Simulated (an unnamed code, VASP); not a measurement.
## Co: VASP beside the unnamed code

```
Co
1.0
     2.47200    0.00000    0.00000
    -1.23600    2.14081    0.00000
     0.00000    0.00000    4.02114
Co
2
Cartesian
  1.2360 0.7136 3.0159
  0.0000 1.4272 1.0053
```

Alike in both runs: task single point; functional PBE; k mesh 12 × 12 × 7; occupations gaussian, width 0.022 eV; collinear spin.

|  | VASP | unnamed code |
| --- | --- | --- |
| version | VASP 6.6.1 | unnamed code |
| potentials or method | VASP PAW PBE potentials, release 64 (Co_sv) | unnamed-code PAW |
| plane-wave cutoff (eV) | 690 | 420 |
| valence electrons in the cell | 34 | 34 |

VASP gave:

- gap on the k mesh at the Fermi level (eV): none
- pressure (GPa): 3.4
- traceless stress, the component that is largest in VASP (GPa): -2.22
- net moment per atom (μB): 1.61
- size of the moment on the site where the two differ most (μB): 1.68

Task: Which values does the unnamed code return?

Result: gap on the k mesh at the Fermi level (eV): none; pressure (GPa): 4.7; traceless stress, the component that is largest in VASP (GPa): -2.25; net moment per atom (μB): 1.61; size of the moment on the site where the two differ most (μB): 1.68.

Site moments also hang on the region over which each program counts them. A gap of «none» marks a metal or a gap that the smearing closes.

Time and hardware:

- unnamed code: 5.5 s of wall time on 2 threads of an Intel Xeon at 2.7 GHz, started by `dft run input.yaml --threads 2 --pin off --max-ram 5632MiB --backend cpu --events-out ev --progress --plain --runs-dir out`.

Each run was timed once on a shared host, so it is rough. A run may also have computed things that aren't shown. The unnamed code was a development build.
